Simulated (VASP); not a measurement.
# Si (a cell with a defect) in VASP: a series of runs, part 2 of 2

VASP 6.6.1. The steps go on from the part before.

## 3. Single point, PBE

Contents of INCAR:

```
SYSTEM = Si
ALGO     = Normal         ! electronic algorithm
EDIFF    = 1E-6           ! SCF threshold, eV
ENCUT    = 400            ! plane-wave cutoff, eV
GGA      = PE             ! functional
GGA_COMPAT= .FALSE.      
ISIF     = 2              ! what is computed and relaxed
ISMEAR   = 0              ! smearing method
LASPH    = .TRUE.         ! aspherical terms in the spheres
LCHARG   = .FALSE.        ! write CHGCAR
LREAL    = .FALSE.        ! projectors in reciprocal space
LWAVE    = .FALSE.        ! write WAVECAR
NBANDS   = 48             ! bands
NELM     = 120            ! most SCF steps
PREC     = Accurate       ! precision mode
SIGMA    = 0.05           ! smearing width, eV
```

Contents of KPOINTS:

```
k-points
0
G
  2 2 2
  0 0 0
```

Contents of POSCAR:

```
Si
1.0
    0.0000000000      5.4300000000      5.4300000000
    5.4300000000      0.0000000000      5.4300000000
    5.4300000000      5.4300000000      0.0000000000
Si
17
Direct
    0.0244411557     -0.0077380440     -0.0081401589
    0.1347149667      0.1228432718      0.1223109469
   -0.0044831465      0.0181882746      0.4935059755
    0.1349005795      0.1230350828      0.6205716653
   -0.0044588640      0.4940151623      0.0176325549
    0.1349761633      0.6209799442      0.1225298055
   -0.0043023132      0.4942109237      0.4937286497
    0.0496623070      0.6508778817      0.6503361453
    0.5070682266      0.0016930269      0.0010749068
    0.6518087423      0.1164883715      0.1160866406
    0.5073243895      0.0020137986      0.4906139699
    0.6211081673      0.1660070616      0.6063369754
    0.5074110902      0.4910023916      0.0014663361
    0.6211625380      0.6069065099      0.1651044029
    0.4308882440      0.5245089017      0.5236322071
    0.6214960856      0.6082067581      0.6079151914
    0.6358599680      0.7893158834      0.7885226857
```

Potentials or basis: VASP PAW PBE potentials, release 64 (Si).

Command:

```sh
$ cat potpaw_PBE.64/Si/POTCAR > POTCAR
$ mpirun -np 1 vasp_std > vasp.out
```

OUTCAR:

```text
SYSTEM = Si
   EDIFF = 1E-6
   ENCUT = 400
   GGA = PE
   ISIF = 2
   ISMEAR = 0
   LASPH = .TRUE.
   LREAL = .FALSE.
   NELM = 120
   PREC = Accurate

 ion  position               nearest neighbor table
   1  0.024  0.992  0.992-   6 2.33   4 2.33   2 2.33  10 2.34
   2  0.135  0.123  0.122-   1 2.33   5 2.33   3 2.33   9 2.33
   3  0.996  0.018  0.494-   2 2.33   4 2.33   8 2.35  12 2.35
   4  0.135  0.123  0.621-   1 2.33   7 2.33   3 2.33  11 2.34
   5  0.996  0.494  0.018-   2 2.33   6 2.33   8 2.35  14 2.35
   6  0.135  0.621  0.123-   1 2.33   7 2.33   5 2.33  13 2.34
   7  0.996  0.494  0.494-   4 2.33   6 2.33   8 2.35  16 2.35
   8  0.050  0.651  0.650-   7 2.35   5 2.35   3 2.35  15 2.39  17 2.59
   9  0.507  0.002  0.001-   2 2.33  10 2.35  17 2.40  12 2.48  14 2.48
  10  0.652  0.116  0.116-   1 2.34  13 2.35  11 2.35   9 2.35
  11  0.507  0.002  0.491-   4 2.34  10 2.35  17 2.41  12 2.48  16 2.48
  12  0.621  0.166  0.606-  15 2.30   3 2.35  17 2.47  11 2.48   9 2.48
  13  0.507  0.491  0.001-   6 2.34  10 2.35  17 2.41  14 2.48  16 2.48
  14  0.621  0.607  0.165-  15 2.30   5 2.35  17 2.47  13 2.48   9 2.48
[... 208 lines left out ...]
  band No.  band energies     occupation
      1      -6.2325      2.00000
      2      -3.8638      2.00000
      3      -3.5887      2.00000
      4      -3.5884      2.00000
      5      -3.4079      2.00000
      6      -2.7431      2.00000
[... 381 lines left out ...]
     45      10.2902      0.00000
     46      10.3987      0.00000
 [bands above 46 left out]

------------------------ aborting loop because EDIFF is reached ----------------------------------------

  FORCE on cell =-STRESS in cart. coord.  units (eV):
  Direction    XX          YY          ZZ          XY          YZ          ZX
  --------------------------------------------------------------------------------------
  -------------------------------------------------------------------------------------
  Total        8.7913805      8.6591314      8.6327052      1.0255640     -0.9424804      1.0125757
  in kB       43.9884011     43.3266817     43.1944562      5.1314945     -4.7157790      5.0665065
  external PRESSURE =      43.5031796 kB  Pullay stress =       0.0000000 kB

 VOLUME and BASIS-vectors are now :
 -----------------------------------------------------------------------------
  energy-cutoff  :      400.00
  volume of cell :      320.21
      direct lattice vectors                 reciprocal lattice vectors
     0.000000000  5.430000000  5.430000000    -0.092081031  0.092081031  0.092081031
     5.430000000  0.000000000  5.430000000     0.092081031 -0.092081031  0.092081031
     5.430000000  5.430000000  0.000000000     0.092081031  0.092081031 -0.092081031

 POSITION                                       TOTAL-FORCE (eV/Angst)
 -----------------------------------------------------------------------------------
     10.77378      5.51851      5.52070         0.009896      0.000386      0.002882
      1.33119      1.39565      1.39854        -0.003019      0.002570      0.000793
      2.77850      8.08539      5.50442         0.002832     -0.003580     -0.000607
      4.03778      4.10221      1.40059        -0.007341      0.000919     -0.002412
      2.77825      5.50153      8.08829         0.000695     -0.001475     -0.001578
      4.03726      1.39826      4.10484        -0.006548     -0.001525     -0.000224
[... 9 lines left out ...]
      6.60354      6.67570      6.67729        -0.009820     -0.018529     -0.015286
      8.56766      7.73440      7.73870         0.003842     -0.007241     -0.007837
 -----------------------------------------------------------------------------------
    total drift:                               -0.000046     -0.000037     -0.000048

  FREE ENERGIE OF THE ION-ELECTRON SYSTEM (eV)
  ---------------------------------------------------
  free  energy   TOTEN  =       -87.7073571012 eV

  energy  without entropy=      -87.6959020230  energy(sigma->0) =      -87.70162956
```

OSZICAR:

```text
N       E                     dE             d eps       ncg     rms          rms(c)
DAV:   1     0.140057663326E+03    0.14006E+03   -0.22411E+04   768   0.948E+02
DAV:   2    -0.764037641086E+02   -0.21646E+03   -0.20560E+03   936   0.158E+02
DAV:   3    -0.889733476402E+02   -0.12570E+02   -0.12305E+02   992   0.345E+01
DAV:   4    -0.892303808532E+02   -0.25703E+00   -0.25572E+00   936   0.611E+00
DAV:   5    -0.892373640817E+02   -0.69832E-02   -0.69744E-02   960   0.908E-01    0.144E+01
DAV:   6    -0.881361416651E+02    0.11012E+01   -0.86235E-01   896   0.286E+00    0.875E+00
DAV:   7    -0.876980987799E+02    0.43804E+00   -0.10912E+00   888   0.315E+00    0.108E+00
DAV:   8    -0.877052976096E+02   -0.71988E-02   -0.71642E-02   944   0.965E-01    0.473E-01
DAV:   9    -0.877059341092E+02   -0.63650E-03   -0.84076E-03   928   0.312E-01    0.264E-01
DAV:  10    -0.877069705437E+02   -0.10364E-02   -0.19045E-03   904   0.151E-01    0.117E-01
DAV:  11    -0.877073125531E+02   -0.34201E-03   -0.39767E-04   896   0.727E-02    0.434E-02
DAV:  12    -0.877073523953E+02   -0.39842E-04   -0.53398E-05   912   0.269E-02    0.101E-02
DAV:  13    -0.877073566892E+02   -0.42939E-05   -0.71271E-06   904   0.970E-03    0.363E-03
DAV:  14    -0.877073571012E+02   -0.41201E-06   -0.38472E-07   576   0.231E-03
   1 F= -.87707357E+02 E0= -.87701630E+02  d E =-.114551E-01
```

stdout:

```text
POSCAR found type information on POSCAR Si
 POSCAR found :  1 types and      17 ions
 scaLAPACK will be used
 -----------------------------------------------------------------------------
|                                                                             |
|                                                                             |
|     You have a (more or less) 'large supercell' and for larger cells it     |
|     might be more efficient to use real-space projection operators.         |
|     Therefore, try LREAL= Auto in the INCAR file.                           |
|     Mind: For very accurate calculation, you might also keep the            |
|     reciprocal projection scheme (i.e. LREAL=.FALSE.).                      |
|                                                                             |
 -----------------------------------------------------------------------------

 LDA part: xc-table for (Slater+PW92), standard interpolation
 POSCAR, INCAR and KPOINTS ok, starting setup
 FFT: planning ... GRIDC
 FFT: planning ... GRID_SOFT
 FFT: planning ... GRID
 WAVECAR not read
 entering main loop
```

It took 2 min on 1 thread of Intel Xeon (Emerald Rapids), shared host; peak memory 0.34 GiB.

Results:

```
Free energy            : -87.7074 eV
Pressure               : 4.4 GPa
Largest force          : 0.028 eV/Å
Band gap on the k mesh : zero (bands 34 and 35 overlap by 0.09 eV)
```

Forces in eV/Å, atoms in the order of the input:
```
Si   0.010  0.000  0.003
Si  -0.003  0.003  0.001
Si   0.003 -0.004 -0.001
Si  -0.007  0.001 -0.002
Si   0.001 -0.001 -0.002
Si  -0.007 -0.002  0.000
Si   0.005  0.009  0.009
Si   0.003  0.002  0.004
Si   0.006  0.003  0.003
Si  -0.005  0.000 -0.002
Si   0.004  0.007 -0.007
Si  -0.009  0.024 -0.012
Si   0.007 -0.009  0.009
Si  -0.002 -0.008  0.019
Si   0.001  0.000  0.001
Si  -0.010 -0.019 -0.015
Si   0.004 -0.007 -0.008
```

Levels at points of the mesh, in eV from the Fermi level:
```
           k point  band 31  band 32  band 33  band 34  band 35  band 36  band 37  band 38
(0.00, 0.00, 0.00)    -1.13    -0.72    -0.71    -0.50    -0.07    -0.05     0.25     0.25
(0.50, 0.00, 0.00)    -1.37    -1.32    -1.31    -0.27     0.36     0.38     1.18     1.18
(0.00, 0.50, 0.00)    -1.39    -1.36    -0.88    -0.16     0.18     0.70     0.92     1.04
(0.00, 0.00, 0.50)    -1.39    -1.36    -0.88    -0.16     0.18     0.70     0.92     1.04
(0.50, 0.50, 0.50)    -1.39    -1.37    -0.88    -0.18     0.18     0.70     0.92     1.04
(0.50, 0.50, 0.00)    -1.90    -1.72    -0.79     0.01     0.38     1.29     1.46     1.56
(0.00, 0.50, 0.50)    -1.90    -1.72    -0.80     0.01     0.38     1.28     1.45     1.56
(0.50, 0.00, 0.50)    -1.90    -1.72    -0.79     0.01     0.38     1.29     1.45     1.56
```

Caveat: the k points lie up to 0.50 Å⁻¹ apart.

## 4. Single point, PBE

Contents of INCAR:

```
SYSTEM = Si
PREC = Accurate
ENCUT = 400
EDIFF = 1E-6
ISMEAR = 0
SIGMA = 0.05
LREAL = .FALSE.
LASPH = .TRUE.
NELM = 120
ALGO = Normal
ISIF = 2
LWAVE = .FALSE.
LCHARG = .FALSE.
GGA = PE
NBANDS = 48
GGA_COMPAT = .FALSE.
```

Contents of KPOINTS:

```
Automatic mesh
0
G
  2 2 2
  0 0 0
```

Contents of POSCAR:

```
Si
1.0
    0.0000000000      5.4300000000      5.4300000000
    5.4300000000      0.0000000000      5.4300000000
    5.4300000000      5.4300000000      0.0000000000
Si
17
Direct
    0.0244411602     -0.0077380295     -0.0081402394
    0.1347150092      0.1228431860      0.1223109576
   -0.0044831492      0.0181883057      0.4935059853
    0.1349005525      0.1230351750      0.6205716390
   -0.0044588398      0.4940151934      0.0176325046
    0.1349761510      0.6209800184      0.1225297422
   -0.0043023020      0.4942109576      0.4937286372
    0.0496623389      0.6508778085      0.6503361878
    0.5070682320      0.0016930939      0.0010748619
    0.6518087477      0.1164883057      0.1160866483
    0.5073243094      0.0020138122      0.4906139963
    0.6211081952      0.1660070902      0.6063369245
    0.5074110497      0.4910023941      0.0014662983
    0.6211625230      0.6069065378      0.1651043278
    0.4308882136      0.5245088398      0.5236322284
    0.6214960405      0.6082067219      0.6079151934
    0.6358600368      0.7893158379      0.7885226519
```

Potentials or basis: VASP PAW PBE potentials, release 64 (Si).

Command:

```sh
$ cat potpaw_PBE.64/Si/POTCAR > POTCAR
$ mpirun -np 1 vasp_std > vasp.out
```

OUTCAR:

```text
SYSTEM = Si
   PREC = Accurate
   ENCUT = 400
   EDIFF = 1E-6
   ISMEAR = 0
   LREAL = .FALSE.
   LASPH = .TRUE.
   NELM = 120
   ISIF = 2
   GGA = PE

 ion  position               nearest neighbor table
   1  0.024  0.992  0.992-   6 2.33   4 2.33   2 2.33  10 2.34
   2  0.135  0.123  0.122-   1 2.33   5 2.33   3 2.33   9 2.33
   3  0.996  0.018  0.494-   2 2.33   4 2.33   8 2.35  12 2.35
   4  0.135  0.123  0.621-   1 2.33   7 2.33   3 2.33  11 2.34
   5  0.996  0.494  0.018-   2 2.33   6 2.33   8 2.35  14 2.35
   6  0.135  0.621  0.123-   1 2.33   7 2.33   5 2.33  13 2.34
   7  0.996  0.494  0.494-   4 2.33   6 2.33   8 2.35  16 2.35
[... 613 lines left out ...]
  Total        8.7913758      8.6591337      8.6326976      1.0255663     -0.9424718      1.0125703
  in kB       43.9883777     43.3266933     43.1944178      5.1315062     -4.7157360      5.0664793
  external PRESSURE =      43.5031629 kB  Pullay stress =       0.0000000 kB

 VOLUME and BASIS-vectors are now :
 -----------------------------------------------------------------------------
  energy-cutoff  :      400.00
  volume of cell :      320.21
      direct lattice vectors                 reciprocal lattice vectors
     0.000000000  5.430000000  5.430000000    -0.092081031  0.092081031  0.092081031
     5.430000000  0.000000000  5.430000000     0.092081031 -0.092081031  0.092081031
     5.430000000  5.430000000  0.000000000     0.092081031  0.092081031 -0.092081031

 POSITION                                       TOTAL-FORCE (eV/Angst)
 -----------------------------------------------------------------------------------
     10.77378      5.51851      5.52070         0.009901      0.000388      0.002883
      1.33119      1.39565      1.39854        -0.003014      0.002564      0.000796
      2.77850      8.08539      5.50442         0.002828     -0.003577     -0.000610
      4.03779      4.10221      1.40059        -0.007343      0.000918     -0.002414
      2.77825      5.50153      8.08829         0.000694     -0.001470     -0.001586
      4.03726      1.39826      4.10484        -0.006548     -0.001522     -0.000228
[... 9 lines left out ...]
      6.60354      6.67570      6.67729        -0.009820     -0.018527     -0.015283
      8.56766      7.73440      7.73870         0.003843     -0.007244     -0.007835
 -----------------------------------------------------------------------------------
    total drift:                               -0.000046     -0.000037     -0.000048

  FREE ENERGIE OF THE ION-ELECTRON SYSTEM (eV)
  ---------------------------------------------------
  free  energy   TOTEN  =       -87.7073571111 eV

  energy  without entropy=      -87.6959020741  energy(sigma->0) =      -87.70162959
```

OSZICAR:

```text
N       E                     dE             d eps       ncg     rms          rms(c)
DAV:   1     0.140057660513E+03    0.14006E+03   -0.22411E+04   768   0.948E+02
DAV:   2    -0.764037639902E+02   -0.21646E+03   -0.20560E+03   936   0.158E+02
DAV:   3    -0.889733472930E+02   -0.12570E+02   -0.12305E+02   992   0.345E+01
DAV:   4    -0.892303805513E+02   -0.25703E+00   -0.25572E+00   936   0.611E+00
DAV:   5    -0.892373637857E+02   -0.69832E-02   -0.69744E-02   960   0.908E-01    0.144E+01
DAV:   6    -0.881361416715E+02    0.11012E+01   -0.86235E-01   896   0.286E+00    0.875E+00
DAV:   7    -0.876980987917E+02    0.43804E+00   -0.10912E+00   888   0.315E+00    0.108E+00
DAV:   8    -0.877052976174E+02   -0.71988E-02   -0.71641E-02   944   0.965E-01    0.473E-01
DAV:   9    -0.877059341216E+02   -0.63650E-03   -0.84076E-03   928   0.312E-01    0.264E-01
DAV:  10    -0.877069705537E+02   -0.10364E-02   -0.19045E-03   904   0.151E-01    0.117E-01
DAV:  11    -0.877073125640E+02   -0.34201E-03   -0.39767E-04   896   0.727E-02    0.434E-02
DAV:  12    -0.877073524056E+02   -0.39842E-04   -0.53397E-05   912   0.269E-02    0.101E-02
DAV:  13    -0.877073567007E+02   -0.42951E-05   -0.71271E-06   904   0.970E-03    0.363E-03
DAV:  14    -0.877073571111E+02   -0.41045E-06   -0.38472E-07   576   0.231E-03
   1 F= -.87707357E+02 E0= -.87701630E+02  d E =-.114550E-01
```

stdout:

```text
POSCAR found type information on POSCAR Si
 POSCAR found :  1 types and      17 ions
 scaLAPACK will be used
 -----------------------------------------------------------------------------
|                                                                             |
|                                                                             |
|     You have a (more or less) 'large supercell' and for larger cells it     |
|     might be more efficient to use real-space projection operators.         |
|     Therefore, try LREAL= Auto in the INCAR file.                           |
|     Mind: For very accurate calculation, you might also keep the            |
|     reciprocal projection scheme (i.e. LREAL=.FALSE.).                      |
|                                                                             |
 -----------------------------------------------------------------------------

 LDA part: xc-table for (Slater+PW92), standard interpolation
 POSCAR, INCAR and KPOINTS ok, starting setup
 FFT: planning ... GRIDC
 FFT: planning ... GRID_SOFT
 FFT: planning ... GRID
 WAVECAR not read
 entering main loop
```

Wall time 77 s (1 thread of Intel Xeon 8481C, shared host); peak memory 0.34 GiB.

Results:

```
Free energy            : -87.7074 eV
Pressure               : 4.4 GPa
Largest force          : 0.028 eV/Å
Band gap on the k mesh : zero (bands 34 and 35 overlap by 0.09 eV)
```

Forces on the atoms (eV/Å):
```
Si   0.010  0.000  0.003
Si  -0.003  0.003  0.001
Si   0.003 -0.004 -0.001
Si  -0.007  0.001 -0.002
Si   0.001 -0.001 -0.002
Si  -0.007 -0.002  0.000
Si   0.005  0.009  0.009
Si   0.003  0.002  0.004
Si   0.006  0.003  0.003
Si  -0.005  0.000 -0.002
Si   0.004  0.007 -0.007
Si  -0.009  0.024 -0.012
Si   0.007 -0.009  0.009
Si  -0.002 -0.008  0.019
Si   0.001  0.000  0.001
Si  -0.010 -0.019 -0.015
Si   0.004 -0.007 -0.008
```

Stress tensor (GPa, compression positive):
```
 4.40  0.51  0.51
 0.51  4.33 -0.47
 0.51 -0.47  4.32
```

Levels at points of the mesh, in eV from the Fermi level:
```tsv
k point	band 31	band 32	band 33	band 34	band 35	band 36	band 37	band 38
(0.00, 0.00, 0.00)	-1.13	-0.72	-0.71	-0.50	-0.07	-0.05	0.25	0.25
(0.50, 0.00, 0.00)	-1.37	-1.32	-1.31	-0.27	0.36	0.38	1.18	1.18
(0.00, 0.50, 0.00)	-1.39	-1.36	-0.88	-0.16	0.18	0.70	0.92	1.04
(0.00, 0.00, 0.50)	-1.39	-1.36	-0.88	-0.16	0.18	0.70	0.92	1.04
(0.50, 0.50, 0.50)	-1.39	-1.37	-0.88	-0.18	0.18	0.70	0.92	1.04
(0.50, 0.50, 0.00)	-1.90	-1.72	-0.79	0.01	0.38	1.29	1.46	1.56
(0.00, 0.50, 0.50)	-1.90	-1.72	-0.80	0.01	0.38	1.28	1.45	1.56
(0.50, 0.00, 0.50)	-1.90	-1.72	-0.79	0.01	0.38	1.29	1.45	1.56
```

Caveat: the k points lie up to 0.50 Å⁻¹ apart.
